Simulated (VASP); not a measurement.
A run of VASP 6.6.1:

Contents of INCAR:

```
PREC = Accurate
ENCUT = 600
EDIFF = 1E-6
ISMEAR = 0
SIGMA = 0.15
LREAL = False
LASPH = True
NELM = 200
ALGO = Normal
ISIF = 2
LWAVE = False
LCHARG = False
ISPIN = 2
MAGMOM = 0 1 0 0
LORBIT = 11
LMAXMIX = 6
GGA = PE
NBANDS = 28
GGA_COMPAT = False
```

File KPOINTS:

```
Automatic mesh
0
Gamma
  5 5 2
```

Contents of POSCAR:

```
HoMoN2
1.0
    3.4615995484     -0.0000000028      0.0000000000
   -1.7307997718      2.9978331480      0.0000000000
    0.0000000000      0.0000000000      5.6628135003
Ho Mo N
1 1 2
Direct
    0.0000000000      0.0000000000      0.3109313935
    0.0000000000      0.0000000000     -0.2320067983
    0.3333333333      0.6666666667      0.6052084874
    0.6666666667      0.3333333333      0.6052084874
```

Potentials or basis: VASP PAW PBE potentials, release 64 (Ho_3, Mo_sv, N), 4f in core.

Run with:

```console
$ cat potpaw_PBE.64/Ho_3/POTCAR potpaw_PBE.64/Mo_sv/POTCAR potpaw_PBE.64/N/POTCAR > POTCAR
$ mpirun -np 1 vasp_std > vasp.out
```

Hardware: 1 thread of Intel(R) Xeon(R) 6975P-C (Granite Rapids), with other jobs on the host.

**Question.** How long does it take, and how much memory?

**Answer.** Wall time 22 s on 1 thread of Intel(R) Xeon(R) 6975P-C (Granite Rapids) (shared host), peak memory 0.23 GiB. Counts: scf iterations 15, k points 10.
